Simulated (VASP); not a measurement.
# PbSe2 (R3m) in VASP: notebook, part 2 of 2

VASP 6.6.1.

## (4) Single point, PBEsol

INCAR reads:

```
SYSTEM = PbSe2
PREC = Accurate ; ENCUT = 500
EDIFF = 1E-6 ; ISMEAR = -1
SIGMA = 0.02 ; LREAL = .False.
LASPH = .True. ; NELM = 120
ALGO = Normal ; ISIF = 2
LWAVE = .False. ; LCHARG = .False.
GGA = PS ; NBANDS = 20
GGA_COMPAT = .False.
```

KPOINTS reads:

```
regular mesh
0
Gamma
  6 6 6
  0 0 0
```

POSCAR reads:

```
PbSe2
1.0
    2.0031690710      1.1565302024      5.6709847958
   -2.0031690710      1.1565302024      5.6709847958
    0.0000000000     -2.3130604048      5.6709847958
Pb Se
1 2
Direct
   -0.0012838214     -0.0012838214     -0.0012838214
    0.4398041772      0.4398041772      0.4398041772
    0.2281463109      0.2281463109      0.2281463109
```

Potentials or basis: VASP PAW PBE potentials, release 64 (Pb_d, Se).

Run with:

```sh
> cat potpaw_PBE.64/Pb_d/POTCAR potpaw_PBE.64/Se/POTCAR > POTCAR
> mpirun -np 1 vasp_std > vasp.out
```

OUTCAR:

```text
SYSTEM = PbSe2
   PREC = Accurate
   ENCUT = 500
   EDIFF = 1E-6
   ISMEAR = -1
   LREAL = .False.
   LASPH = .True.
   NELM = 120
   ISIF = 2
   GGA = PS

 ion  position               nearest neighbor table
   1  0.999  0.999  0.999-   3 2.91   3 2.91   3 2.91   2 2.95   2 2.95   2 2.95
   2  0.440  0.440  0.440-   1 2.95   1 2.95   1 2.95
   3  0.228  0.228  0.228-   1 2.91   1 2.91   1 2.91

  LATTYP: Found a trigonal (rhomboedric) cell.
 ALAT       =     6.1245666778
 COS(alpha) =     0.7860489247
[... 195 lines left out ...]
      4     -12.0008      2.00000
      5     -12.0008      2.00000
      6      -9.6430      2.00000
[... 541 lines left out ...]
     19      12.8458      0.00000
     20      13.3427      0.00000

 [... further k-points ...]
[... 5 lines left out ...]
  --------------------------------------------------------------------------------------
  -------------------------------------------------------------------------------------
  Total       -0.2897257     -0.2897257     -0.5513358      0.0000000      0.0000000     -0.0000000
  in kB       -5.8886158     -5.8886158    -11.2057901      0.0000000      0.0000000     -0.0000000
  external PRESSURE =      -7.6610073 kB  Pullay stress =       0.0000000 kB

 VOLUME and BASIS-vectors are now :
 -----------------------------------------------------------------------------
  energy-cutoff  :      500.00
  volume of cell :       78.83
      direct lattice vectors                 reciprocal lattice vectors
     2.003169071  1.156530202  5.670984796     0.249604493  0.144109221  0.058778739
    -2.003169071  1.156530202  5.670984796    -0.249604493  0.144109221  0.058778739
     0.000000000 -2.313060405  5.670984796     0.000000000 -0.288218442  0.058778739

 POSITION                                       TOTAL-FORCE (eV/Angst)
 -----------------------------------------------------------------------------------
      0.00000      0.00000     16.99111         0.000000      0.000000      0.024686
      0.00000      0.00000      7.48237         0.000000     -0.000000      0.217456
      0.00000      0.00000      3.88144         0.000000     -0.000000     -0.242142
 -----------------------------------------------------------------------------------
    total drift:                                0.000000     -0.000000     -0.000096

  FREE ENERGIE OF THE ION-ELECTRON SYSTEM (eV)
  ---------------------------------------------------
  free  energy   TOTEN  =       -11.7464660482 eV

  energy  without entropy=      -11.7403843946  energy(sigma->0) =      -11.74342522
```

OSZICAR:

```text
N       E                     dE             d eps       ncg     rms          rms(c)
DAV:   1     0.213921750335E+03    0.21392E+03   -0.11702E+04  1280   0.123E+03
DAV:   2     0.764869255755E+01   -0.20627E+03   -0.19906E+03  1340   0.322E+02
DAV:   3    -0.112810246394E+02   -0.18930E+02   -0.18528E+02  1712   0.102E+02
DAV:   4    -0.118725447847E+02   -0.59152E+00   -0.58987E+00  1488   0.186E+01
DAV:   5    -0.118908032835E+02   -0.18258E-01   -0.18254E-01  1728   0.365E+00    0.369E+00
DAV:   6    -0.117568618759E+02    0.13394E+00   -0.30667E-01  1840   0.586E+00    0.227E+00
DAV:   7    -0.117470506530E+02    0.98112E-02   -0.71582E-02  1624   0.174E+00    0.797E-01
DAV:   8    -0.117464344607E+02    0.61619E-03   -0.87745E-03  1672   0.929E-01    0.143E-01
DAV:   9    -0.117464541966E+02   -0.19736E-04   -0.11811E-03  1512   0.269E-01    0.575E-02
DAV:  10    -0.117464581103E+02   -0.39137E-05   -0.14935E-04  1508   0.864E-02    0.207E-02
DAV:  11    -0.117464662655E+02   -0.81552E-05   -0.19714E-05  1444   0.279E-02    0.683E-03
DAV:  12    -0.117464660482E+02    0.21736E-06   -0.71772E-06  1696   0.227E-02
   1 F= -.11746466E+02 E0= -.11743425E+02  d E =-.608165E-02
```

stdout:

```text
POSCAR found type information on POSCAR PbSe
 POSCAR found :  2 types and       3 ions
 scaLAPACK will be used
 -----------------------------------------------------------------------------
|                                                                             |
|                                                                             |
|     You enforced a specific xc type in the INCAR file but a different       |
|     I HOPE YOU KNOW WHAT YOU ARE DOING!                                     |
|                                                                             |
 -----------------------------------------------------------------------------

 LDA part: xc-table for (Slater+PW92), standard interpolation
 POSCAR, INCAR and KPOINTS ok, starting setup
 FFT: planning ... GRIDC
 FFT: planning ... GRID_SOFT
 FFT: planning ... GRID
 WAVECAR not read
 entering main loop
```

Wall time 72 s (1 thread of Intel Xeon 8481C, shared host); peak memory 0.33 GiB.

What came out:

```
Free energy            : -11.7465 eV
Pressure               : -0.8 GPa
Largest force          : 0.242 eV/Å
Band gap on the k mesh : zero (bands 13 and 14 overlap by 1.48 eV)
```

Forces in eV/Å, atoms in the order of the input:
```
Pb   0.000  0.000  0.025
Se   0.000  0.000  0.217
Se   0.000  0.000 -0.242
```

Levels at points of the mesh, in eV from the Fermi level:
```
           k point  band 10  band 11  band 12  band 13  band 14  band 15  band 16  band 17
(0.00, 0.00, 0.00)    -1.21    -1.21    -0.79    -0.71    -0.71     4.09     4.09     4.47
(0.50, 0.00, 0.00)    -2.72    -2.21    -2.05    -1.69     0.39     1.94     4.48     5.29
(0.50, 0.50, 0.00)    -2.95    -2.89    -1.95    -0.02     0.82     3.21     3.64     4.22
(0.50, 0.50, 0.50)    -1.64    -1.64    -0.05    -0.05     1.13     2.92     3.74     3.74
```

Caveat: the PAW data sets were made with another functional, which shifts forces and pressure a little; spin-orbit coupling is left out, which moves the levels of the heavy elements.

## (5) Overview

```csv
level,potentials or basis,smearing,gap on the mesh (eV),pressure (GPa),largest force (eV/Å)
LDA,"VASP PAW LDA potentials, release 64 (Pb_d, Se)",fermi-dirac 0.02 eV,none,-2.3,0.20
PBEsol,"VASP PAW PBE potentials, release 64 (Pb_d, Se)",gaussian 0.001 eV,none,-0.8,0.21
PBEsol,"VASP PAW PBE potentials, release 64 (Pb_d, Se)",fermi-dirac 0.02 eV,none,-0.8,0.24
```

Alike in all rows: task single point; no spin polarisation; cell as given; k mesh 6 × 6 × 6; cutoff (eV) 500.

Caveats: spin-orbit coupling is left out, which moves the levels of the heavy elements; the PAW data sets were made with another functional, which shifts forces and pressure a little (at least some runs).

Absolute energies hang on the potentials; compare differences alone.
